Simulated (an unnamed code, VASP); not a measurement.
# One calculation of Ca4Bi2O, two programs

```
Ca Bi O
1.0
     0.00000   -4.75323    0.00000
     4.75323    0.00000    0.00000
    -2.37662    2.37662    8.26896
Ca Bi O
4 2 1
Direct
  0.32892 0.33672 0.67691
  0.50000 0.00000 0.00000
  0.66272 0.66272 0.32544
  0.00000 0.50000 0.00000
  0.14076 0.14076 0.28152
  0.85924 0.85924 0.71848
  0.50000 0.50000 0.00000
```

Alike in both runs: task single point; functional LDA; k mesh 6 × 6 × 6; occupations gaussian, width 0.05 eV; no spin polarisation.

```csv
,VASP,unnamed code
version,VASP 6.6.1,unnamed code
potentials or method,"VASP PAW LDA potentials, release 64 (Ca_sv, Bi_d, O)","scalar-relativistic, plane waves, PAW"
plane-wave cutoff (eV),520,420
valence electrons in the cell,76,76
```

```csv
,VASP,unnamed code,unnamed code less VASP
gap on the k mesh at the Fermi level (eV),0.76,0.77,+0.011
pressure (GPa),-3.5,-3.7,-0.16
"traceless stress, the component that is largest in VASP (GPa)",0.15,0.20,+0.048
rms of the force components (eV/Å),0.047,0.049,+0.0024
```

LDA's correlation is that of Perdew and Zunger in VASP and of Perdew and Wang (1992) in the unnamed code. Atom by atom the forces differ by 0.004 eV/Å (rms over components).

Spin-orbit coupling is off throughout.

How long it took:

- unnamed code: 149 s of wall time on 2 threads of an Intel Xeon at 2.5 GHz (Skylake/Cascade Lake), started by `dft run input.yaml --threads 2 --pin off --max-ram 4096MiB --backend cpu --events-out ev --progress --plain --runs-dir out`.

Each time is that of a single run on a shared host, so it is rough. A run may also have computed things that aren't shown. The unnamed code was a development build. These times show the scale of the cost.
